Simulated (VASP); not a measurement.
# ScSiO (Pmmn) in VASP: notebook

ScSiO is run at these levels: PBEsol, revPBE; tasks: single point.

All numbers are computed with VASP 6.6.1; they aren't measurements. Logs are shortened: lines on timing, memory, paths and dates and some standing lists are left out, and cuts for length are marked.

### Step 1. The cell of the first run

It takes space group Pmmn (No. 59, orthorhombic). The conventional cell has a = 3.199 Å, b = 3.563 Å, c = 7.838 Å, α = 90.00°, β = 90.00°, γ = 90.00°. Si (site symmetry mm2) has 2 Sc at 2.39 Å and 1 O at 2.86 Å and 2 Si at 3.20 Å within 3.2 Å. O (site symmetry mm2) has 4 Sc at 1.87 to 1.93 Å and 4 O at 2.45 Å within 2.5 Å. Within 2.5 Å of Sc (site symmetry mm2) lie 4 O at 1.87 to 1.93 Å and 2 Si at 2.39 Å.

### Step 2. Single point, PBEsol

INCAR

```
PREC = Accurate
ENCUT = 600
EDIFF = 1E-6
ISMEAR = -1
SIGMA = 0.1
LREAL = False
LASPH = True
NELM = 120
ALGO = Normal
ISIF = 2
LWAVE = False
LCHARG = False
GGA = PS
NBANDS = 30
GGA_COMPAT = False
```

KPOINTS

```
regular mesh
0
Gamma
  6 5 3
```

POSCAR

```
ScSiO
1.0
    3.1988750000      0.0000000000      0.0000000000
    0.0000000000      3.5626850000      0.0000000000
    0.0000000000      0.0000000000      7.8383930000
Si O Sc
2 2 2
Direct
    0.2500000000      0.2500000000      0.1675800000
    0.7500000000      0.7500000000      0.8324200000
    0.7500000000      0.7500000000      0.4679000000
    0.2500000000      0.2500000000      0.5321000000
    0.7500000000      0.2500000000      0.3934100000
    0.2500000000      0.7500000000      0.6065900000
```

Potentials or basis: VASP PAW PBE potentials, release 64 (Si, O, Sc_sv).

On the command line:

```bash
cat potpaw_PBE.64/Si/POTCAR potpaw_PBE.64/O/POTCAR potpaw_PBE.64/Sc_sv/POTCAR > POTCAR
mpirun -np 1 vasp_std > vasp.out
```

OUTCAR:

```text
PREC = Accurate
   ENCUT = 600
   EDIFF = 1E-6
   ISMEAR = -1
   LREAL = False
   LASPH = True
   NELM = 120
   ISIF = 2
   GGA = PS

 ion  position               nearest neighbor table
   1  0.250  0.250  0.168-   5 2.39   5 2.39
   2  0.750  0.750  0.832-   6 2.39   6 2.39
   3  0.750  0.750  0.468-   5 1.87   5 1.87   6 1.93   6 1.93
   4  0.250  0.250  0.532-   6 1.87   6 1.87   5 1.93   5 1.93
   5  0.750  0.250  0.393-   3 1.87   3 1.87   4 1.93   4 1.93   1 2.39   1 2.39   6 2.92   6 2.92
                             6 2.92   6 2.92
   6  0.250  0.750  0.607-   4 1.87   4 1.87   3 1.93   3 1.93   2 2.39   2 2.39   5 2.92   5 2.92
                             5 2.92   5 2.92

  LATTYP: Found a simple orthorhombic cell.
 ALAT       =     3.1988750000
 B/A-ratio  =     1.1137306084
 C/A-ratio  =     2.4503592669

  Lattice vectors:

 A1 = (   3.1988750000,   0.0000000000,   0.0000000000)
 A2 = (   0.0000000000,   3.5626850000,   0.0000000000)
 A3 = (   0.0000000000,   0.0000000000,   7.8383930000)

Analysis of symmetry for initial positions (statically):
=====================================================================
 Subroutine PRICEL returns:
 Original cell was already a primitive cell.

 Routine SETGRP: Setting up the symmetry group for a
 simple orthorhombic supercell.

 Subroutine GETGRP returns: Found  8 space group operations
 (whereof  2 operations were pure point group operations)
 out of a pool of  8 trial point group operations.

The static configuration has the point symmetry S_2 .
 The point group associated with its full space group is D_2h.

Analysis of symmetry for dynamics (positions and initial velocities):
=====================================================================
 Subroutine PRICEL returns:
 Original cell was already a primitive cell.

 Routine SETGRP: Setting up the symmetry group for a
 simple orthorhombic supercell.

 Subroutine GETGRP returns: Found  8 space group operations
 (whereof  2 operations were pure point group operations)
 out of a pool of  8 trial point group operations.

The dynamic configuration has the point symmetry S_2 .
 The point group associated with its full space group is D_2h.

 Subroutine INISYM returns: Found  8 space group operations
 (whereof  2 operations are pure point group operations),
 and found     1 'primitive' translations

----------------------------------------------------------------------------------------

                                     Primitive cell

  volume of cell :      89.3309

  direct lattice vectors                    reciprocal lattice vectors
     3.198875000  0.000000000  0.000000000     0.312609902  0.000000000  0.000000000
     0.000000000  3.562685000  0.000000000     0.000000000  0.280687178  0.000000000
     0.000000000  0.000000000  7.838393000     0.000000000  0.000000000  0.127577170

  length of vectors
     3.198875000  3.562685000  7.838393000     0.312609902  0.280687178  0.127577170

  position of ions in fractional coordinates (direct lattice)
     0.250000000  0.250000000  0.167580000
     0.750000000  0.750000000  0.832420000
     0.750000000  0.750000000  0.467900000
     0.250000000  0.250000000  0.532100000
     0.750000000  0.250000000  0.393410000
     0.250000000  0.750000000  0.606590000

  ion indices of the primitive-cell ions
   primitive index   ion index
                 1           1
                 2           2
                 3           3
                 4           4
                 5           5
                 6           6

----------------------------------------------------------------------------------------

 KPOINTS: regular mesh

Automatic generation of k-mesh.
 Grid dimensions read from file:
 generate k-points for:    6    5    3

 Generating k-lattice:

  Cartesian coordinates                     Fractional coordinates (reciprocal lattice)
     0.052101650  0.000000000  0.000000000     0.166666667  0.000000000  0.000000000
     0.000000000  0.056137436  0.000000000     0.000000000  0.200000000  0.000000000
     0.000000000  0.000000000  0.042525723     0.000000000  0.000000000  0.333333333

  Length of vectors
     0.052101650  0.056137436  0.042525723

  Shift w.r.t. Gamma in fractional coordinates (k-lattice)
     0.000000000  0.000000000  0.000000000

 Subroutine IBZKPT returns following result:
 ===========================================

 Found     24 irreducible k-points:

 Following reciprocal coordinates:
            Coordinates               Weight
  0.000000  0.000000  0.000000      1.000000
  0.166667  0.000000  0.000000      2.000000
  0.333333  0.000000  0.000000      2.000000
  0.500000  0.000000  0.000000      1.000000
  0.000000  0.200000  0.000000      2.000000
  0.166667  0.200000  0.000000      4.000000
[... 16 lines left out ...]
  0.333333  0.400000  0.333333      8.000000
  0.500000  0.400000  0.333333      4.000000
   k-points           NKPTS =     24   k-points in BZ     NKDIM =     24   number of bands    NBANDS=     30
   number of dos      NEDOS =    301   number of ions     NIONS =      6
   total plane-waves  NPLWV =  50176
   dimension x,y,z NGX =    28 NGY =   28 NGZ =   64
   dimension x,y,z NGXF=    56 NGYF=   56 NGZF=  128
   ions per type =               2   2   2
   NGX,Y,Z   is equivalent  to a cutoff of  14.55, 13.07, 13.57 a.u.
   NGXF,Y,Z  is equivalent  to a cutoff of  29.10, 26.13, 27.15 a.u.
 SYSTEM =  unknown system
   PREC   = accura    normal or accurate (medium, high low for compatibility)
   ISTART =      0    job   : 0-new  1-cont  2-samecut
   ICHARG =      2    charge: 1-file 2-atom 10-const
   ISPIN  =      1    spin polarized calculation?
   LNONCOLLINEAR =      F non collinear calculations
   LSORBIT =      F    spin-orbit coupling
   LASPH  =      T    aspherical Exc in radial PAW
   ENCUT  =  600.0 eV  44.10 Ry    6.64 a.u.   6.39  7.12 15.66*2*pi/ulx,y,z
   NELM   =    120;   NELMIN=  2; NELMDL= -5     # of ELM steps
   EDIFF  = 0.1E-05   stopping-criterion for ELM
   LREAL  =      F    real-space projection
   EDIFFG = 0.1E-04   stopping-criterion for IOM
   NSW    =      0    number of steps for IOM
   IBRION =     -1    ionic relax: 0-MD 1-quasi-New 2-CG
   NFREE  =      0    steps in history (QN), initial steepest desc. (CG)
   ISIF   =      2    stress and relaxation
   ISYM   =      2    0-nonsym 1-usesym 2-fastsym
   POTIM  = 0.5000    time-step for ionic-motion
   TEBEG  =    0.0;   TEEND  =   0.0 temperature during run
   PSTRESS=    0.0 pullay stress
   NELECT =      42.0000    total number of electrons
   NUPDOWN=      -1.0000    fix difference up-down
   EMIN   =  10.00;   EMAX   =-10.00  energy-range for DOS
   EFERMI =   0.00;   METHOD = LEGACY
   ISMEAR =    -1;   SIGMA  =   0.10  broadening in eV -4-tet -1-fermi 0-gaus
   EFERMI_NEDOS =   21; number of points for ismear=-14 and -15
   IALGO  =     38    algorithm
   IMIX   =      4    mixing-type and parameters
     AMIX     =   0.40;   BMIX     =  1.00
     AMIX_MAG =   1.60;   BMIX_MAG =  1.00
  volume/ion in A,a.u.               =      14.89       100.47
  Fermi-wavevector in a.u.,A,eV,Ry     =   1.272987  2.405597 22.048190  1.620496
  Thomas-Fermi vector in A             =   2.405835
   LORBIT       =      0    0 simple, 1 ext, 2 COOP (PROOUT), +10 PAW based schemes
   GGA     = PS    functional components
   LHFCALC =     F    Hartree Fock is set to
   AEXX    =    0.0000 exact exchange contribution
   IVDW    =     0    specifies the selected vdW correction
   LEPSILON=     F    determine dielectric tensor
   LRPA    =     F    only Hartree local field effects (RPA)
 non-spin polarized calculation
  energy-cutoff  :      600.00
  volume of cell :       89.33
 maximum number of plane-waves:      3013
 NGX is ok and might be reduce to    28

 number of electron      42.0000004 magnetization

 Free energy of the ion-electron system (eV)
  ---------------------------------------------------
  ext. energy  EPLUGINS =         0.00000000
  ---------------------------------------------------
  free energy    TOTEN  =       -39.63203136 eV

  energy without entropy =      -39.48029688  energy(sigma->0) =      -39.55616412

 E-fermi :   5.5836     XC(G=0): -10.6101

 val. band max:        5.5579475969   @ k =   0.1667   0.2000   0.3333
 cond. band min:       5.5836801645   @ k =   0.5000   0.2000   0.3333
 fundamental gap:      0.0257325677
 Fermi energy:         5.5836290214

 k-point     1 :       0.0000    0.0000    0.0000
  band No.  band energies     occupation
      1     -42.9172      2.00000
      2     -42.6610      2.00000
      3     -22.4668      2.00000
      4     -22.2013      2.00000
      5     -21.8918      2.00000
      6     -21.6036      2.00000
[... 22 lines left out ...]
     29       9.9576      0.00000
     30      11.2684      0.00000

 k-point     2 :       0.1667    0.0000    0.0000
  band No.  band energies     occupation
      1     -42.8885      2.00000
      2     -42.6661      2.00000
      3     -22.5024      2.00000
      4     -22.1523      2.00000
      5     -22.1054      2.00000
      6     -21.6337      2.00000
[... 22 lines left out ...]
     29      10.4283      0.00000
     30      11.1860      0.00000

 k-point     3 :       0.3333    0.0000    0.0000
  band No.  band energies     occupation
      1     -42.8182      2.00000
      2     -42.6891      2.00000
      3     -22.6324      2.00000
      4     -22.4858      2.00000
      5     -22.0243      2.00000
      6     -21.7238      2.00000
[... 22 lines left out ...]
     29      10.9424      0.00000
     30      10.9873      0.00000

 k-point     4 :       0.5000    0.0000    0.0000
  band No.  band energies     occupation
      1     -42.7418      2.00000
      2     -42.7418      2.00000
      3     -22.6922      2.00000
      4     -22.6922      2.00000
      5     -21.8646      2.00000
      6     -21.8646      2.00000
[... 22 lines left out ...]
     29      10.5712      0.00000
     30      10.5712      0.00000

 k-point     5 :       0.0000    0.2000    0.0000
  band No.  band energies     occupation
      1     -42.8864      2.00000
      2     -42.6788      2.00000
      3     -22.6263      2.00000
      4     -22.4838      2.00000
      5     -21.8447      2.00000
      6     -21.6050      2.00000
[... 22 lines left out ...]
     29      10.0496      0.00000
     30      10.5118      0.00000
[... 526 lines left out ...]
     29      10.1779      0.00000
     30      10.2126      0.00000

 k-point    22 :       0.1667    0.4000    0.3333
  band No.  band energies     occupation
      1     -42.7946      2.00000
      2     -42.7256      2.00000
      3     -22.9101      2.00000
      4     -22.8714      2.00000
      5     -21.8568      2.00000
      6     -21.7132      2.00000
[... 22 lines left out ...]
     29       9.8436      0.00000
     30      10.1815      0.00000

 k-point    23 :       0.3333    0.4000    0.3333
  band No.  band energies     occupation
      1     -42.7560      2.00000
      2     -42.7160      2.00000
      3     -23.0211      2.00000
      4     -22.9900      2.00000
      5     -21.9249      2.00000
      6     -21.7723      2.00000
[... 22 lines left out ...]
     29      10.1632      0.00000
     30      10.3084      0.00000

 k-point    24 :       0.5000    0.4000    0.3333
  band No.  band energies     occupation
      1     -42.7239      2.00000
      2     -42.7239      2.00000
      3     -23.0903      2.00000
      4     -23.0903      2.00000
      5     -21.8091      2.00000
      6     -21.8091      2.00000
[... 22 lines left out ...]
     29      10.1862      0.00000
     30      10.1862      0.00000

------------------------ aborting loop because EDIFF is reached ----------------------------------------

  FORCE on cell =-STRESS in cart. coord.  units (eV):
  Direction    XX          YY          ZZ          XY          YZ          ZX
  --------------------------------------------------------------------------------------
  -------------------------------------------------------------------------------------
  Total       21.9073567     20.6259982     24.6236366     -0.0000000      0.0000000      0.0000000
  in kB      392.9152021    369.9336421    441.6325204     -0.0000000      0.0000000      0.0000000
  external PRESSURE =     401.4937882 kB  Pullay stress =       0.0000000 kB

 VOLUME and BASIS-vectors are now :
 -----------------------------------------------------------------------------
  energy-cutoff  :      600.00
  volume of cell :       89.33
      direct lattice vectors                 reciprocal lattice vectors
     3.198875000  0.000000000  0.000000000     0.312609902  0.000000000  0.000000000
     0.000000000  3.562685000  0.000000000     0.000000000  0.280687178  0.000000000
     0.000000000  0.000000000  7.838393000     0.000000000  0.000000000  0.127577170

 POSITION                                       TOTAL-FORCE (eV/Angst)
 -----------------------------------------------------------------------------------
      0.79972      0.89067      1.31356        -0.000000     -0.000000     -5.902792
      2.39916      2.67201      6.52484        -0.000000     -0.000000      5.902792
      2.39916      2.67201      3.66758        -0.000000      0.000000     -0.203551
      0.79972      0.89067      4.17081        -0.000000      0.000000      0.203551
      2.39916      0.89067      3.08370        -0.000000     -0.000000     -1.238555
      0.79972      2.67201      4.75469         0.000000     -0.000000      1.238555
 -----------------------------------------------------------------------------------
    total drift:                               -0.000000      0.000000      0.000000

  FREE ENERGIE OF THE ION-ELECTRON SYSTEM (eV)
  ---------------------------------------------------
  free  energy   TOTEN  =       -39.6320313554 eV

  energy  without entropy=      -39.4802968787  energy(sigma->0) =      -39.55616412
```

It took 68 s on 1 thread of Intel Xeon 8481C, shared host; peak memory 0.25 GiB.

Results:

| Item | Value |
| --- | --- |
| Free energy | -39.6320 eV |
| Pressure | 40.1 GPa |
| Largest force | 5.903 eV/Å |
| Band gap on the k mesh | zero (bands 21 and 22 overlap by 2.33 eV) |

Forces in eV/Å, atoms in the order of the input:
```
Si   0.000  0.000 -5.903
Si   0.000  0.000  5.903
O    0.000  0.000 -0.204
O    0.000  0.000  0.204
Sc   0.000  0.000 -1.239
Sc   0.000  0.000  1.239
```

Levels at points of the mesh, in eV from the Fermi level:
```
           k point  band 18  band 19  band 20  band 21  band 22  band 23  band 24  band 25
(0.00, 0.00, 0.00)    -3.32    -2.08     1.00     1.56     1.68     1.91     1.99     2.52
(0.50, 0.00, 0.00)    -4.66    -2.96    -2.96    -0.23    -0.23     1.75     1.75     4.17
```

Caveat: the stress differs along the axes, from 37 to 44 GPa; the PAW data sets were made with another functional, which shifts forces and pressure a little.

### Step 3. Single point, revPBE

INCAR

```
PREC = Accurate
ENCUT = 600
EDIFF = 1E-6
ISMEAR = -1
SIGMA = 0.1
LREAL = F
LASPH = T
NELM = 120
ALGO = Normal
ISIF = 2
LWAVE = F
LCHARG = F
GGA = RE
NBANDS = 30
GGA_COMPAT = F
```

KPOINTS is that of step 2.

POSCAR is that of step 2.

Potentials or basis: VASP PAW PBE potentials, release 64 (Si, O, Sc_sv).

On the command line:

```bash
cat potpaw_PBE.64/Si/POTCAR potpaw_PBE.64/O/POTCAR potpaw_PBE.64/Sc_sv/POTCAR > POTCAR
mpirun -np 1 vasp_std > vasp.out
```

Run time: 71 s. Hardware: 1 thread of Intel Xeon 8481C, shared host; peak memory 0.26 GiB.

It converged, with:

| Item | Value |
| --- | --- |
| Free energy | -34.7163 eV |
| Pressure | 47.3 GPa |
| Largest force | 6.245 eV/Å |
| Band gap on the k mesh | zero (bands 21 and 22 overlap by 2.35 eV) |

Forces on the atoms (eV/Å):
```
Si   0.000  0.000 -6.245
Si   0.000  0.000  6.245
O    0.000  0.000 -0.379
O    0.000  0.000  0.379
Sc   0.000  0.000 -1.669
Sc   0.000  0.000  1.669
```

Stress tensor (GPa, compression positive):
```
46.76  0.00  0.00
 0.00 44.43  0.00
 0.00  0.00 50.70
```

Levels at points of the mesh, in eV from the Fermi level:
```
           k point  band 18  band 19  band 20  band 21  band 22  band 23  band 24  band 25
(0.00, 0.00, 0.00)    -3.32    -2.08     0.99     1.57     1.67     1.90     2.11     2.50
(0.50, 0.00, 0.00)    -4.64    -2.97    -2.97    -0.22    -0.22     1.78     1.78     4.22
```

Caveat: the stress differs along the axes, from 44 to 51 GPa; the PAW data sets were made with another functional, which shifts forces and pressure a little.

The gap in the log of VASP goes by the Fermi energy; the results here count the filled bands.